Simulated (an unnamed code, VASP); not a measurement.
BiTe: VASP beside the unnamed code

Contents of POSCAR:

```
BiTe
1.0
    3.9041326898      0.0000000000      0.0000000000
    0.0000000000      3.9041326898      0.0000000000
    0.0000000000      0.0000000000      3.9041326898
Bi Te
1 1
Direct
    0.0000000000      0.0000000000      0.0000000000
    0.5000000000      0.5000000000      0.5307366602
```

The input INCAR.step1:

```
SYSTEM = BiTe
PREC = Accurate ; ENCUT = 520
ISMEAR = 0 ; SIGMA = 0.05
LREAL = .FALSE. ; LASPH = .TRUE.
NELM = 100 ; NBANDS = 18
GGA = PE ; ALGO = Normal
EDIFF = 1E-4 ; LWAVE = .TRUE.
LCHARG = .FALSE.
```

The input INCAR.step2:

```
SYSTEM = BiTe
PREC = Accurate ; ENCUT = 520
EDIFF = 1E-6 ; ISMEAR = 0
SIGMA = 0.05 ; LREAL = .FALSE.
LASPH = .TRUE. ; NELM = 100
ALGO = Normal ; ISIF = 2
LWAVE = .FALSE. ; LCHARG = .FALSE.
METAGGA = R2SCAN ; LMIXTAU = .TRUE.
NBANDS = 18 ; ISTART = 1
```

KPOINTS

```
Automatic mesh
0
G
  10 10 10
  0 0 0
```

Input for the unnamed code:

```yaml
crystal:
  lattice:
    - [3.9041326898, 0.0, 0.0]
    - [0.0, 3.9041326898, 0.0]
    - [0.0, 0.0, 3.9041326898]
  atoms:
    - { symbol: Bi, position: [0.0, 0.0, 0.0] }
    - { symbol: Te, position: [0.5, 0.5, 0.5307366602] }
basis:
  ecutwfc: 500
  ecutrho_ratio: 4
kpoints:
  mp_grid: { grid: [10, 10, 10] }
hamiltonian:
  xc: r2scan
scf:
  occupations: { method: gaussian, width: 0.05 }
output:
  forces: true
  stress: true
  eigenvalues: true
  write_density: true
  write_potential: true
  elf: true
  volumetric_format: npy
```

Alike in both runs: task single point; functional r2SCAN; k mesh 10 × 10 × 10; occupations gaussian, width 0.05 eV; no spin polarisation.

```csv
,VASP,unnamed code
version,VASP 6.6.1,unnamed code
potentials or method,"VASP PAW PBE potentials, release 64 (Bi_d, Te)","scalar-relativistic, plane waves, PAW"
plane-wave cutoff (eV),520,500
valence electrons in the cell,21,31
```

```tsv
	VASP	unnamed code	unnamed code less VASP
gap on the k mesh at the Fermi level (eV)	none	none	-
pressure (GPa)	0.2	0.2	0.00
traceless stress, the component that is largest in VASP (GPa)	0.17	0.17	+0.001
rms of the force components (eV/Å)	0.024	0.025	+0.0011
```

VASP's potentials were made for PBE, not for r2SCAN. Atom by atom the forces differ by 0.001 eV/Å (rms over components). A gap of «none» marks a metal or a gap that the smearing closes. VASP's potentials hold 21 valence electrons a cell and the unnamed code's 31, so a difference there can come from the potentials and not from the codes.

Neither program's run includes spin-orbit coupling.

Run times:

|  | VASP | unnamed code |
| --- | --- | --- |
| wall time | not given | 19 s |
| run on | 1 core | 2 threads |
| processor | AMD EPYC 7R13 (Zen 3) | Arm Neoverse V2 |
| launch command | `mpirun -np 1 vasp_std > vasp.out` | `dft run input.yaml --threads 2 --pin off --max-ram 2662MiB --backend cpu --events-out ev --progress --plain --runs-dir out` |

Each run was timed once on a host shared with other jobs, which can slow it. A run may also have computed things that aren't shown. The unnamed code was a development build. These times show the scale of the cost.
